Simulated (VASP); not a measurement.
Write the native input for VASP 6.6.1 that does the following.

```yaml
Task: electric field gradients
Functional: r2SCAN
Potentials_or_basis: VASP PAW PBE potentials, release 64 (Ti_sv, O)
Cutoff: 520 eV
k_mesh: 5 × 3 × 5
Occupations: fermi-dirac, width 0.02 eV
Spin: no spin polarisation
Dipole_correction: no
Further_INCAR_settings: LREAL = Auto; ALGO = Normal; EDIFF = 1e-08; NBANDS = 114
```

The system is TiO2.

```
CELL_PARAMETERS angstrom
5.17100 0.00000 0.00000
0.00000 9.21100 0.00000
0.00000 0.00000 5.47200
ATOMIC_POSITIONS crystal
Ti 0.13868 0.12898 0.90593
Ti 0.63868 0.37102 0.09407
Ti 0.86132 0.62898 0.59407
Ti 0.36132 0.87102 0.40593
Ti 0.86132 0.87102 0.09407
Ti 0.36132 0.62898 0.90593
Ti 0.13868 0.37102 0.40593
Ti 0.63868 0.12898 0.59407
O 0.81677 0.00980 0.85111
O 0.31677 0.49020 0.14889
O 0.18323 0.50980 0.64889
O 0.68323 0.99020 0.35111
O 0.18323 0.99020 0.14889
O 0.68323 0.50980 0.85111
O 0.81677 0.49020 0.35111
O 0.31677 0.00980 0.64889
O 0.46422 0.22970 0.89197
O 0.96422 0.27030 0.10803
O 0.53578 0.72970 0.60803
O 0.03578 0.77030 0.39197
O 0.53578 0.77030 0.10803
O 0.03578 0.72970 0.89197
O 0.46422 0.27030 0.39197
O 0.96422 0.22970 0.60803
```

One way to write it, as run:

POSCAR

```
TiO2
1.0
    5.1710000000      0.0000000000      0.0000000000
    0.0000000000      9.2110000000      0.0000000000
    0.0000000000      0.0000000000      5.4720000000
Ti O
8 16
Direct
    0.1386810192      0.1289815616      0.9059313481
    0.6386810192      0.3710184384      0.0940686519
    0.8613189808      0.6289815616      0.5940686519
    0.3613189808      0.8710184384      0.4059313481
    0.8613189808      0.8710184384      0.0940686519
    0.3613189808      0.6289815616      0.9059313481
    0.1386810192      0.3710184384      0.4059313481
    0.6386810192      0.1289815616      0.5940686519
    0.8167678433      0.0097996959      0.8511142706
    0.3167678433      0.4902003041      0.1488857294
    0.1832321567      0.5097996959      0.6488857294
    0.6832321567      0.9902003041      0.3511142706
    0.1832321567      0.9902003041      0.1488857294
    0.6832321567      0.5097996959      0.8511142706
    0.8167678433      0.4902003041      0.3511142706
    0.3167678433      0.0097996959      0.6488857294
    0.4642217246      0.2296996220      0.8919702428
    0.9642217246      0.2703003780      0.1080297572
    0.5357782754      0.7296996220      0.6080297572
    0.0357782754      0.7703003780      0.3919702428
    0.5357782754      0.7703003780      0.1080297572
    0.0357782754      0.7296996220      0.8919702428
    0.4642217246      0.2703003780      0.3919702428
    0.9642217246      0.2296996220      0.6080297572
```

INCAR.step1

```
PREC     = Accurate       # precision mode
ENCUT    = 520            # plane-wave cutoff, eV
ISMEAR   = -1             # smearing method
SIGMA    = 0.02           # smearing width, eV
LREAL    = Auto         
LASPH    = True           # aspherical terms in the spheres
NELM     = 100            # most SCF steps
NBANDS   = 114            # bands
GGA      = PE             # functional
ALGO     = Normal         # electronic algorithm
EDIFF    = 1E-4           # SCF threshold, eV
LWAVE    = True           # write WAVECAR
LCHARG   = False          # write CHGCAR
KPAR     = 4
```

INCAR.step2

```
PREC     = Accurate       # precision mode
ENCUT    = 520            # plane-wave cutoff, eV
EDIFF    = 1E-8           # SCF threshold, eV
ISMEAR   = -1             # smearing method
SIGMA    = 0.02           # smearing width, eV
LREAL    = Auto         
LASPH    = True           # aspherical terms in the spheres
NELM     = 100            # most SCF steps
ALGO     = Normal         # electronic algorithm
ISIF     = 2              # what is computed and relaxed
LWAVE    = False          # write WAVECAR
LCHARG   = False          # write CHGCAR
METAGGA  = R2SCAN         # meta-GGA
LMIXTAU  = True         
LEFG     = True         
NBANDS   = 114            # bands
ISTART   = 1            
KPAR     = 4
```

KPOINTS

```
Automatic mesh
0
Gamma
  5 3 5
```

Potentials or basis: VASP PAW PBE potentials, release 64 (Ti_sv, O).

Command:

```console
$ cat potpaw_PBE.64/Ti_sv/POTCAR potpaw_PBE.64/O/POTCAR > POTCAR
$ cp INCAR.step1 INCAR
$ mpirun -np 4 vasp_std > vasp.out
$ cp INCAR.step2 INCAR
$ mpirun -np 4 vasp_std > vasp.out
```

It gave:

The pressure is -1.7 GPa, the largest force is 0.114 eV/Å and the band gap on the k mesh is 2.75 eV. The largest electric field gradient by atom is Ti +18.8; O +20.2, -25.1 (each value once) V/Å².

Caveat: without QUAD_EFG the Cq values of the log hold for a quadrupole moment of 1 mb, not for the nuclei; the PAW data sets were made with another functional, which shifts forces and pressure a little.

It took 12 min on 4 MPI ranks on Intel(R) Xeon(R) Platinum 8559C (Emerald Rapids), on a shared host, peak memory 0.57 GiB a rank.
